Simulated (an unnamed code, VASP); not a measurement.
# Two plane-wave programs on AlP

File INCAR:

```
SYSTEM = AlP
PREC = Accurate ; ENCUT = 400
EDIFF = 1E-6 ; ISMEAR = 0
SIGMA = 0.02 ; LREAL = .False.
LASPH = .True. ; NELM = 120
ALGO = Normal ; ISIF = 2
LWAVE = .False. ; LCHARG = .False.
LDIPOL = .True. ; IDIPOL = 3
DIPOL = 0.5 0.5 0.500 ; GGA = CA
NBANDS = 11 ; GGA_COMPAT = .False.
NELMDL = -8
```

The input KPOINTS:

```
regular mesh
0
Gamma
  9 9 1
  0 0 0
```

POSCAR

```
AlP
1.0
    3.9020000000      0.0000000000      0.0000000000
   -1.9510000000      3.3792311256      0.0000000000
    0.0000000000      0.0000000000     28.0000000000
Al P
1 1
Direct
    0.3333333333      0.6666666667      0.5000000000
    0.6666666667      0.3333333333      0.5000000000
```

Input for the unnamed code:

```yaml
crystal:
  lattice:
    - [3.902, 0.0, 0.0]
    - [-1.951, 3.3792311256, 0.0]
    - [0.0, 0.0, 28.0]
  atoms:
    - { symbol: Al, position: [0.3333333333, 0.6666666667, 0.5] }
    - { symbol: P, position: [0.6666666667, 0.3333333333, 0.5] }
  periodic: [true, true, false]
basis:
  ecutwfc: 420
kpoints:
  mp_grid: { grid: [9, 9, 1] }
hamiltonian:
  xc: lda
scf:
  occupations: { method: gaussian, width: 0.02 }
output:
  forces: true
  stress: true
  eigenvalues: true
```

Alike in both runs: task single point; functional LDA; k mesh 9 × 9 × 1; occupations gaussian, width 0.02 eV; no spin polarisation.

|  | VASP | unnamed code |
| --- | --- | --- |
| version | VASP 6.6.1 | unnamed code |
| potentials or method | VASP PAW LDA potentials, release 64 (Al, P), cutoff 400 eV | scalar-relativistic, plane waves, PAW |
| valence electrons in the cell | 8 | 8 |

The unnamed code gave:

```
gap on the k mesh at the Fermi level (eV) : 2.29
least direct gap on the mesh (eV)         : 2.59
```

Task: Which values does VASP return?

Result: gap on the k mesh at the Fermi level (eV): 2.30; least direct gap on the mesh (eV): 2.59.

LDA's correlation is that of Perdew and Zunger in VASP and of Perdew and Wang (1992) in the unnamed code.

Run times:

|  | unnamed code | VASP |
| --- | --- | --- |
| wall time | 2.4 s | not given |
| run on | 1 thread | 1 core |
| processor | Intel Xeon 6975P-C (Granite Rapids) | Intel Xeon 8259CL |
| launch command | `dft run input.yaml --threads 1 --pin off --max-ram 3072MiB --backend cpu --events-out ev --progress --plain --runs-dir out` | `mpirun -np 1 vasp_std > vasp.out` |

Each time is that of a single run on a host shared with other jobs, which can slow it. A time includes anything else that the run computed. The unnamed code was a development build.
